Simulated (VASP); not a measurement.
# BaGa2H2 (P-3m1) in VASP: a series of runs

BaGa2H2 is run at these levels: LDA; tasks: single point, relaxation of cell and atoms.

Program: VASP 6.6.1. These are calculated values, not measurements. Logs are shortened: lines on timing, memory, paths and dates and some standing lists are left out, and cuts for length are marked.

### 1 The cell of the first run

It takes space group P-3m1 (No. 164, trigonal). Conventional cell: a = 4.430 Å, b = 4.430 Å, c = 4.713 Å, α = 90.00°, β = 90.00°, γ = 120.00°. Ba (site symmetry -3m) has 6 H at 2.61 Å and 6 Ga at 3.38 Å within 3.4 Å. Within 2.2 Å of Ga (site symmetry 3m) lie 1 H at 1.67 Å. Within 2.2 Å of H (site symmetry 3m) lie 1 Ga at 1.67 Å.

### 2 Single point, LDA

Contents of INCAR:

```
PREC = Accurate
ENCUT = 520
EDIFF = 1E-6
ISMEAR = -1
SIGMA = 0.1
LREAL = False
LASPH = True
NELM = 60
ALGO = Normal
ISIF = 2
LWAVE = False
LCHARG = False
NBANDS = 27
```

Contents of KPOINTS:

```
Automatic mesh
0
Gamma
  5 5 4
```

Contents of POSCAR:

```
BaGa2H2
1.0
    4.4298230798      0.0000000000      0.0000000000
   -2.2149115399      3.8363393214      0.0000000000
    0.0000000000      0.0000000000      4.7125333605
Ba Ga H
1 2 2
Direct
    0.0000000000      0.0000000000      0.0000000000
    0.3333333333      0.6666666667      0.4692718979
    0.6666666667      0.3333333333      0.5307281021
    0.3333333333      0.6666666667      0.1138915649
    0.6666666667      0.3333333333      0.8861084351
```

Potentials or basis: VASP PAW LDA potentials, release 64 (Ba_sv, Ga_d, H).

The run is started by

```bash
$ cat potpaw_LDA.64/Ba_sv/POTCAR potpaw_LDA.64/Ga_d/POTCAR potpaw_LDA.64/H/POTCAR > POTCAR
$ mpirun -np 1 vasp_std > vasp.out
```

OUTCAR:

```text
PREC = Accurate
   ENCUT = 520
   EDIFF = 1E-6
   ISMEAR = -1
   LREAL = False
   LASPH = True
   NELM = 60
   ISIF = 2

 ion  position               nearest neighbor table
   1  0.000  0.000  0.000-   4 2.61   5 2.61   5 2.61   4 2.61   5 2.61   4 2.61   2 3.38   3 3.38
                             2 3.38   3 3.38   3 3.38   2 3.38   3 3.58   2 3.58   3 3.58   2 3.58
   2  0.333  0.667  0.469-   4 1.67   3 2.57   3 2.57   3 2.57   1 3.38   1 3.38   1 3.38   1 3.58
                             1 3.58   1 3.58
   3  0.667  0.333  0.531-   5 1.67   2 2.57   2 2.57   2 2.57   1 3.38   1 3.38   1 3.38   1 3.58
                             1 3.58   1 3.58
   4  0.333  0.667  0.114-   2 1.67   1 2.61   1 2.61   1 2.61
   5  0.667  0.333  0.886-   3 1.67   1 2.61   1 2.61   1 2.61

  LATTYP: Found a hexagonal cell.
 ALAT       =     4.4298230798
 C/A-ratio  =     1.0638197679

  Lattice vectors:

 A1 = (   4.4298230798,   0.0000000000,   0.0000000000)
 A2 = (  -2.2149115399,   3.8363393214,   0.0000000000)
 A3 = (   0.0000000000,   0.0000000000,   4.7125333605)

Analysis of symmetry for initial positions (statically):
=====================================================================
 Subroutine PRICEL returns:
 Original cell was already a primitive cell.

 Routine SETGRP: Setting up the symmetry group for a
 hexagonal supercell.

 Subroutine GETGRP returns: Found 12 space group operations
 (whereof 12 operations were pure point group operations)
 out of a pool of 24 trial point group operations.

The static configuration has the point symmetry D_3d.

Analysis of symmetry for dynamics (positions and initial velocities):
=====================================================================
 Subroutine PRICEL returns:
 Original cell was already a primitive cell.

 Routine SETGRP: Setting up the symmetry group for a
 hexagonal supercell.

 Subroutine GETGRP returns: Found 12 space group operations
 (whereof 12 operations were pure point group operations)
 out of a pool of 24 trial point group operations.

The dynamic configuration has the point symmetry D_3d.

 Subroutine INISYM returns: Found 12 space group operations
 (whereof 12 operations are pure point group operations),
 and found     1 'primitive' translations

----------------------------------------------------------------------------------------

                                     Primitive cell

  volume of cell :      80.0862

  direct lattice vectors                    reciprocal lattice vectors
     4.429823080  0.000000000  0.000000000     0.225742650  0.130332580  0.000000000
    -2.214911540  3.836339321  0.000000000     0.000000000  0.260665159  0.000000000
     0.000000000  0.000000000  4.712533361     0.000000000  0.000000000  0.212200089

  length of vectors
     4.429823080  4.429823080  4.712533361     0.260665159  0.260665159  0.212200089

  position of ions in fractional coordinates (direct lattice)
     0.000000000  0.000000000  0.000000000
     0.333333333  0.666666667  0.469271898
     0.666666667  0.333333333  0.530728102
     0.333333333  0.666666667  0.113891565
     0.666666667  0.333333333  0.886108435

  ion indices of the primitive-cell ions
   primitive index   ion index
                 1           1
                 2           2
                 3           3
                 4           4
                 5           5

----------------------------------------------------------------------------------------

 KPOINTS: Automatic mesh

Automatic generation of k-mesh.
 Grid dimensions read from file:
 generate k-points for:    5    5    4

 Generating k-lattice:

  Cartesian coordinates                     Fractional coordinates (reciprocal lattice)
     0.045148530  0.026066516  0.000000000     0.200000000 -0.000000000  0.000000000
     0.000000000  0.052133032  0.000000000     0.000000000  0.200000000  0.000000000
     0.000000000  0.000000000  0.053050022     0.000000000  0.000000000  0.250000000

  Length of vectors
     0.052133032  0.052133032  0.053050022

  Shift w.r.t. Gamma in fractional coordinates (k-lattice)
     0.000000000  0.000000000  0.000000000

 Subroutine IBZKPT returns following result:
 ===========================================

 Found     17 irreducible k-points:

 Following reciprocal coordinates:
            Coordinates               Weight
  0.000000  0.000000  0.000000      1.000000
  0.200000  0.000000  0.000000      6.000000
  0.400000  0.000000  0.000000      6.000000
  0.200000  0.200000  0.000000      6.000000
  0.400000  0.200000  0.000000      6.000000
  0.000000  0.000000  0.250000      2.000000
[... 9 lines left out ...]
  0.200000  0.200000  0.500000      6.000000
  0.400000  0.200000  0.500000      6.000000
   k-points           NKPTS =     17   k-points in BZ     NKDIM =     17   number of bands    NBANDS=     27
   number of dos      NEDOS =    301   number of ions     NIONS =      5
   total plane-waves  NPLWV =  46656
   dimension x,y,z NGX =    36 NGY =   36 NGZ =   36
   dimension x,y,z NGXF=    72 NGYF=   72 NGZF=   72
   ions per type =               1   2   2
   NGX,Y,Z   is equivalent  to a cutoff of  13.51, 13.51, 12.70 a.u.
   NGXF,Y,Z  is equivalent  to a cutoff of  27.02, 27.02, 25.40 a.u.
 SYSTEM =  unknown system
   PREC   = accura    normal or accurate (medium, high low for compatibility)
   ISTART =      0    job   : 0-new  1-cont  2-samecut
   ICHARG =      2    charge: 1-file 2-atom 10-const
   ISPIN  =      1    spin polarized calculation?
   LNONCOLLINEAR =      F non collinear calculations
   LSORBIT =      F    spin-orbit coupling
   LASPH  =      T    aspherical Exc in radial PAW
   ENCUT  =  520.0 eV  38.22 Ry    6.18 a.u.   8.24  8.24  8.76*2*pi/ulx,y,z
   NELM   =     60;   NELMIN=  2; NELMDL= -5     # of ELM steps
   EDIFF  = 0.1E-05   stopping-criterion for ELM
   LREAL  =      F    real-space projection
[... 7 lines left out ...]
   TEBEG  =    0.0;   TEEND  =   0.0 temperature during run
   PSTRESS=    0.0 pullay stress
   NELECT =      38.0000    total number of electrons
   NUPDOWN=      -1.0000    fix difference up-down
   EMIN   =  10.00;   EMAX   =-10.00  energy-range for DOS
   EFERMI =   0.00;   METHOD = LEGACY
   ISMEAR =    -1;   SIGMA  =   0.10  broadening in eV -4-tet -1-fermi 0-gaus
   EFERMI_NEDOS =   21; number of points for ismear=-14 and -15
   IALGO  =     38    algorithm
   IMIX   =      4    mixing-type and parameters
     AMIX     =   0.40;   BMIX     =  1.00
     AMIX_MAG =   1.60;   BMIX_MAG =  1.00
  volume/ion in A,a.u.               =      16.02       108.09
  Fermi-wavevector in a.u.,A,eV,Ry     =   1.276880  2.412953 22.183245  1.630423
  Thomas-Fermi vector in A             =   2.409511
   LORBIT       =      0    0 simple, 1 ext, 2 COOP (PROOUT), +10 PAW based schemes
   GGA     = CA    functional components
   LHFCALC =     F    Hartree Fock is set to
   AEXX    =    0.0000 exact exchange contribution
   IVDW    =     0    specifies the selected vdW correction
   LEPSILON=     F    determine dielectric tensor
   LRPA    =     F    only Hartree local field effects (RPA)
 non-spin polarized calculation
  energy-cutoff  :      520.00
  volume of cell :       80.09
 maximum number of plane-waves:      2174
 NGX is ok and might be reduce to    36

 number of electron      38.0000008 magnetization

 Free energy of the ion-electron system (eV)
  ---------------------------------------------------
  ext. energy  EPLUGINS =         0.00000000
  ---------------------------------------------------
  free energy    TOTEN  =       -18.92822236 eV

  energy without entropy =      -18.91469462  energy(sigma->0) =      -18.92145849

 E-fermi :   3.8324     XC(G=0): -10.4386

 val. band max:        3.6563200725   @ k =   0.0000   0.0000   0.2500
 cond. band min:       3.8554090081   @ k =   0.4000   0.0000   0.0000
 fundamental gap:      0.1990889356
 Fermi energy:         3.8323607297

 k-point     1 :       0.0000    0.0000    0.0000
  band No.  band energies     occupation
      1     -23.5932      2.00000
      2     -11.0146      2.00000
      3     -10.8799      2.00000
      4     -10.8799      2.00000
      5     -10.8774      2.00000
      6     -10.8774      2.00000
[... 19 lines left out ...]
     26       8.4825      0.00000
     27       8.4850      0.00000

 k-point     2 :       0.2000    0.0000    0.0000
  band No.  band energies     occupation
      1     -23.5771      2.00000
      2     -11.0113      2.00000
      3     -10.9412      2.00000
      4     -10.9323      2.00000
      5     -10.8723      2.00000
      6     -10.8575      2.00000
[... 19 lines left out ...]
     26       9.2932      0.00000
     27      10.3990      0.00000

 k-point     3 :       0.4000    0.0000    0.0000
  band No.  band energies     occupation
      1     -23.5508      2.00000
      2     -11.0081      2.00000
      3     -10.9952      2.00000
      4     -10.9745      2.00000
      5     -10.8867      2.00000
      6     -10.8506      2.00000
[... 19 lines left out ...]
     26      10.3967      0.00000
     27      11.9043      0.00000

 k-point     4 :       0.2000    0.2000    0.0000
  band No.  band energies     occupation
      1     -23.5558      2.00000
      2     -11.0118      2.00000
      3     -10.9899      2.00000
      4     -10.9643      2.00000
      5     -10.8977      2.00000
      6     -10.8312      2.00000
[... 19 lines left out ...]
     26       9.5061      0.00000
     27      10.7292      0.00000

 k-point     5 :       0.4000    0.2000    0.0000
  band No.  band energies     occupation
      1     -23.5427      2.00000
      2     -11.0333      2.00000
      3     -10.9928      2.00000
      4     -10.9745      2.00000
      5     -10.9213      2.00000
      6     -10.8104      2.00000
[... 19 lines left out ...]
     26      10.9636      0.00000
     27      12.3275      0.00000

 k-point     6 :       0.0000    0.0000    0.2500
  band No.  band energies     occupation
      1     -23.5875      2.00000
      2     -11.0069      2.00000
      3     -10.8816      2.00000
      4     -10.8816      2.00000
      5     -10.8798      2.00000
      6     -10.8798      2.00000
[... 234 lines left out ...]
      1     -23.5666      2.00000
      2     -10.9953      2.00000
      3     -10.9418      2.00000
      4     -10.9372      2.00000
      5     -10.8791      2.00000
      6     -10.8618      2.00000
[... 19 lines left out ...]
     26      10.8258      0.00000
     27      12.1249      0.00000

 k-point    15 :       0.4000    0.0000    0.5000
  band No.  band energies     occupation
      1     -23.5417      2.00000
      2     -11.0121      2.00000
      3     -10.9734      2.00000
      4     -10.9696      2.00000
      5     -10.9128      2.00000
      6     -10.8343      2.00000
[... 19 lines left out ...]
     26      10.3307      0.00000
     27      10.9007      0.00000

 k-point    16 :       0.2000    0.2000    0.5000
  band No.  band energies     occupation
      1     -23.5464      2.00000
      2     -11.0166      2.00000
      3     -10.9730      2.00000
      4     -10.9575      2.00000
      5     -10.8952      2.00000
      6     -10.8541      2.00000
[... 19 lines left out ...]
     26      10.1899      0.00000
     27      10.5689      0.00000

 k-point    17 :       0.4000    0.2000    0.5000
  band No.  band energies     occupation
      1     -23.5339      2.00000
      2     -11.0496      2.00000
      3     -10.9665      2.00000
      4     -10.9646      2.00000
      5     -10.9039      2.00000
      6     -10.8241      2.00000
[... 19 lines left out ...]
     26      10.2446      0.00000
     27      10.8884      0.00000

------------------------ aborting loop because EDIFF is reached ----------------------------------------

  FORCE on cell =-STRESS in cart. coord.  units (eV):
  Direction    XX          YY          ZZ          XY          YZ          ZX
  --------------------------------------------------------------------------------------
  -------------------------------------------------------------------------------------
  Total        0.3689874      0.3689874      0.3123442      0.0000000     -0.0000000      0.0000000
  in kB        7.3818338      7.3818338      6.2486501      0.0000000     -0.0000000      0.0000000
  external PRESSURE =       7.0041059 kB  Pullay stress =       0.0000000 kB

 VOLUME and BASIS-vectors are now :
 -----------------------------------------------------------------------------
  energy-cutoff  :      520.00
  volume of cell :       80.09
      direct lattice vectors                 reciprocal lattice vectors
     4.429823080  0.000000000  0.000000000     0.225742650  0.130332580  0.000000000
    -2.214911540  3.836339321  0.000000000     0.000000000  0.260665159  0.000000000
     0.000000000  0.000000000  4.712533361     0.000000000  0.000000000  0.212200089

 POSITION                                       TOTAL-FORCE (eV/Angst)
 -----------------------------------------------------------------------------------
      0.00000      0.00000      0.00000         0.000000      0.000000     -0.000000
     -0.00000      2.55756      2.21146         0.000000      0.000000      0.008346
      2.21491      1.27878      2.50107        -0.000000      0.000000     -0.008346
     -0.00000      2.55756      0.53672         0.000000      0.000000      0.009498
      2.21491      1.27878      4.17582         0.000000      0.000000     -0.009498
 -----------------------------------------------------------------------------------
    total drift:                                0.000000      0.000000     -0.000000

  FREE ENERGIE OF THE ION-ELECTRON SYSTEM (eV)
  ---------------------------------------------------
  free  energy   TOTEN  =       -18.9282223554 eV

  energy  without entropy=      -18.9146946217  energy(sigma->0) =      -18.92145849
```

Run time: 18 s. Hardware: 1 thread of Intel Xeon 8481C, shared host; peak memory 0.19 GiB.

What came out:

| Property | Result |
| --- | --- |
| Free energy | -18.9282 eV |
| Pressure | 0.7 GPa |
| Largest force | 0.009 eV/Å |
| Band gap on the k mesh | zero (bands 19 and 20 overlap by 0.53 eV) |

Forces on the atoms (eV/Å):
```
Ba   0.000  0.000  0.000
Ga   0.000  0.000  0.008
Ga   0.000  0.000 -0.008
H    0.000  0.000  0.009
H    0.000  0.000 -0.009
```

Caveat: spin-orbit coupling is left out, which moves the levels of the heavy elements.

[end of part 1 of 3]

The gap in the log of VASP goes by the Fermi energy; the results here count the filled bands.